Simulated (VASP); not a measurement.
An input for VASP 6.6.1 (Fe):

The input INCAR:

```
PREC     = Accurate       # precision mode
ENCUT    = 520            # plane-wave cutoff, eV
EDIFF    = 1E-6           # SCF threshold, eV
ISMEAR   = -1             # smearing method
SIGMA    = 0.05           # smearing width, eV
LREAL    = F              # projectors in reciprocal space
LASPH    = T              # aspherical terms in the spheres
NELM     = 150            # most SCF steps
ALGO     = Normal         # electronic algorithm
ISIF     = 2              # what is computed and relaxed
LWAVE    = F              # write WAVECAR
LCHARG   = F              # write CHGCAR
ISPIN    = 2              # spin polarisation
MAGMOM   = 3              # initial moments
LORBIT   = 11             # projections on sites
LMAXMIX  = 4              # l up to which the mixer works
GGA      = PE             # functional
IVDW     = 13             # dispersion correction
NBANDS   = 14             # bands
```

KPOINTS

```
regular mesh
0
Gamma
  13 13 13
```

POSCAR

```
Fe
1.0
    0.0000000000      1.9841077823      1.9841257151
    1.4030278803      0.0000000000      1.9841257151
    1.4030278803      1.9841077823      0.0000000000
Fe
1
Direct
    0.0000000000      0.0000000000      0.0000000000
```

Potentials or basis: VASP PAW PBE potentials, release 64 (Fe).

Command:

```sh
$ cat potpaw_PBE.64/Fe/POTCAR > POTCAR
$ mpirun -np 1 vasp_std > vasp.out
```

**Question.** Does this run start?

**Answer.** The run stopped without a result. It printed:

OUTCAR:

```text
PREC = Accurate
   ENCUT = 520
   EDIFF = 1E-6
   ISMEAR = -1
   LREAL = F
   LASPH = T
   NELM = 150
   ISIF = 2
   ISPIN = 2
   LORBIT = 11
[... 109 lines left out ...]
|     E        R     R  R     R  O     O  R     R     ###     ###     ###     |
|     EEEEE    RRRRRR   RRRRRR   O     O  RRRRRR       #       #       #      |
|     E        R   R    R   R    O     O  R   R                               |
|     E        R    R   R    R   O     O  R    R      ###     ###     ###     |
|     EEEEEEE  R     R  R     R  OOOOOOO  R     R     ###     ###     ###     |
|                                                                             |
|     IBZKPT: not all point group operations associated with the symmetry     |
|     operators of the crystalline lattice are members of the point group     |
|     of the reciprocal lattice.                                              |
|                                                                             |
|       ---->  I REFUSE TO CONTINUE WITH THIS SICK JOB ... BYE!!! <----       |
|                                                                             |
 -----------------------------------------------------------------------------
```

On the terminal:

```text
POSCAR found type information on POSCAR Fe
 POSCAR found :  1 types and       1 ions
[... 43 lines left out ...]

1
```

The PBE+D4 single point behind this lasted 1.8 s of wall time on one MPI rank of virtual AMD Turin. The host was shared with other jobs, which can slow a run.
